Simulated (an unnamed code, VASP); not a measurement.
## Two plane-wave programs on AlAu2

```xyz
6
Lattice="3.9650 0.0000 0.0000 0.0000 3.9650 0.0000 0.0000 0.0000 6.0498" Properties=species:S:1:pos:R:3 pbc="T T T"
Al    0.0000    1.9825    4.2349
Al    1.9825    0.0000    1.8149
Au    0.0000    0.0000    0.0000
Au    1.9825    1.9825    0.0000
Au    0.0000    1.9825    1.6335
Au    1.9825    0.0000    4.4164
```

Alike in both runs: task relaxation of cell and atoms; functional PBE; k mesh 4 × 4 × 4; occupations gaussian, width 0.1 eV; no spin polarisation.

|  | VASP | unnamed code |
| --- | --- | --- |
| version | VASP 6.6.1 | unnamed code |
| potentials or method | VASP PAW PBE potentials, release 64 (Al, Au) | scalar-relativistic, plane waves, PAW |
| plane-wave cutoff (eV) | 600 | 420 |
| valence electrons in the cell | 50 | 82 |

VASP gave:

```
gap on the k mesh at the Fermi level, each at its own relaxed structure (eV)  : none
relaxed volume (Å³/atom)                                                      : 18.09
relaxed length of the cell vector where the two differ most in proportion (Å) : 6.591
```

Problem. What did the unnamed code give for the same quantities?

Solution. gap on the k mesh at the Fermi level, each at its own relaxed structure (eV): none; relaxed volume (Å³/atom): 18.09; relaxed length of the cell vector where the two differ most in proportion (Å): 6.598.

A gap of «none» marks a metal or a gap that the smearing closes. VASP's potentials hold 50 valence electrons a cell and the unnamed code's 82, so a difference there can come from the potentials and not from the codes.

The k mesh is coarse, so the values compare programs but aren't converged. Neither program's run includes spin-orbit coupling.

Run times:

|  | VASP | unnamed code |
| --- | --- | --- |
| wall time | not given | 24 s |
| run on | 1 core | 1 thread |
| processor | AMD EPYC 7R43 (Zen 3) | Intel Xeon Platinum 8581C (Emerald Rapids) |
| launch command | `mpirun -np 1 vasp_std > vasp.out` | `dft run input.yaml --threads 1 --pin off --max-ram 2560MiB --backend cpu --events-out ev --progress --plain --runs-dir out` |

Each time is that of a single run on a host shared with other jobs, which can slow it. The unnamed code's time covers its whole relaxation, of 7 steps. The unnamed code was a development build.
